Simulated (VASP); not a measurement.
Set up this calculation in VASP 6.6.1, as the native input.

* Task: single point
* Functional: r2SCAN
* Potentials or basis: VASP PAW PBE potentials, release 64 (Si, Mo_sv)
* Cutoff: 550 eV
* k mesh: 8 × 8 × 8
* Occupations: gaussian, width 0.15 eV
* Spin: no spin polarisation
* Dipole correction: no
* Further INCAR settings: ALGO = Normal; EDIFF = 1e-06; NBANDS = 56

SiMo3:

```
Si Mo
1.0
     5.25051    0.00000    0.00000
     0.00000    5.25051    0.00000
     0.00000    0.00000    5.25051
Si Mo
2 6
Direct
  0.00000 0.00000 0.00000
  0.50000 0.50000 0.50000
  0.25000 0.00000 0.50000
  0.50000 0.75000 0.00000
  0.75000 0.00000 0.50000
  0.50000 0.25000 0.00000
  0.00000 0.50000 0.75000
  0.00000 0.50000 0.25000
```

The input as run:

POSCAR

```
SiMo3
1.0
    5.2505119811      0.0000000000      0.0000000000
    0.0000000000      5.2505119811      0.0000000000
    0.0000000000      0.0000000000      5.2505119811
Si Mo
2 6
Direct
    0.0000000000      0.0000000000      0.0000000000
    0.5000000000      0.5000000000      0.5000000000
    0.2500000000      0.0000000000      0.5000000000
    0.5000000000      0.7500000000      0.0000000000
    0.7500000000      0.0000000000      0.5000000000
    0.5000000000      0.2500000000      0.0000000000
    0.0000000000      0.5000000000      0.7500000000
    0.0000000000      0.5000000000      0.2500000000
```

INCAR.step1

```
SYSTEM = SiMo3
  PREC = Accurate
  ENCUT = 550
  ISMEAR = 0
  SIGMA = 0.15
  LREAL = .False.
  LASPH = .True.
  NELM = 120
  NBANDS = 56
  GGA = PE
  ALGO = Normal
  EDIFF = 1E-5
  LWAVE = .True.
  LCHARG = .False.
  GGA_COMPAT = .False.
```

INCAR.step2

```
SYSTEM = SiMo3
  PREC = Accurate
  ENCUT = 550
  EDIFF = 1E-6
  ISMEAR = 0
  SIGMA = 0.15
  LREAL = .False.
  LASPH = .True.
  NELM = 120
  ALGO = Normal
  ISIF = 2
  LWAVE = .False.
  LCHARG = .True.
  METAGGA = R2SCAN
  LMIXTAU = .True.
  LELF = .True.
  LVHAR = .True.
  NBANDS = 56
  ISTART = 1
  GGA_COMPAT = .False.
```

KPOINTS

```
regular mesh
0
Gamma
  8 8 8
  0 0 0
```

Potentials or basis: VASP PAW PBE potentials, release 64 (Si, Mo_sv).

Run with:

```console
$ cat potpaw_PBE.64/Si/POTCAR potpaw_PBE.64/Mo_sv/POTCAR > POTCAR
$ cp INCAR.step1 INCAR
$ mpirun -np 1 vasp_std > vasp.out
$ cp INCAR.step2 INCAR
$ mpirun -np 1 vasp_std > vasp.out
```

It gave:

- Pressure: -35.3 GPa
- Band gap on the k mesh: zero (bands 46 and 47 overlap by 2.24 eV)

Caveat: the cell stands under tension; the PAW data sets were made with another functional, which shifts forces and pressure a little.

It took 20 min on 1 thread of Intel Xeon 8259CL (shared host), peak memory 0.4 GiB.
